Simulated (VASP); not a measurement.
NbC: single point with PBE+D3(BJ)

NbC:

```
Nb C
1.0
     0.00000    2.22460    2.22460
     2.22460    0.00000    2.22460
     2.22460    2.22460    0.00000
Nb C
1 1
Direct
  0.00000 0.00000 0.00000
  0.50000 0.50000 0.50000
```

```
Program             : VASP 6.6.1
Task                : single point
Functional          : PBE
Dispersion          : D3(BJ)
Potentials or basis : VASP PAW PBE potentials, release 64 (Nb_sv, C)
Cutoff              : 600 eV
k mesh              : 10 × 10 × 10
Occupations         : fermi-dirac, width 0.05 eV
Spin                : no spin polarisation
```

```
Pressure                   : -0.7 GPa
Band gap on the k mesh     : zero (an odd number of electrons rules out a gap without spin polarisation)
Dispersion energy per atom : -0.496 eV
```

Levels at points of the mesh, in eV from the Fermi level:
```
           k point  band 5  band 6  band 7  band 8  band 9  band 10  band 11  band 12  band 13  band 14
(0.00, 0.00, 0.00)  -13.46   -1.27   -1.27   -1.27   -0.16    -0.16    -0.16     0.43     0.43     7.85
(0.50, 0.00, 0.00)   -9.71   -7.58   -5.13   -5.13    2.25     2.25     3.71     5.89     9.14     9.14
(0.50, 0.50, 0.00)  -12.12   -4.18   -3.79   -1.25   -1.25     2.10     3.37     3.37     6.70    10.24
```

Wall time 22 s on 1 thread of Intel(R) Xeon(R) Platinum 8259CL CPU @ 2.50GHz (Skylake/Cascade Lake) (shared host), peak memory 0.17 GiB.

Caveat: an odd number of electrons without spin polarisation forces a metal; a magnetic or distorted state may lie lower.
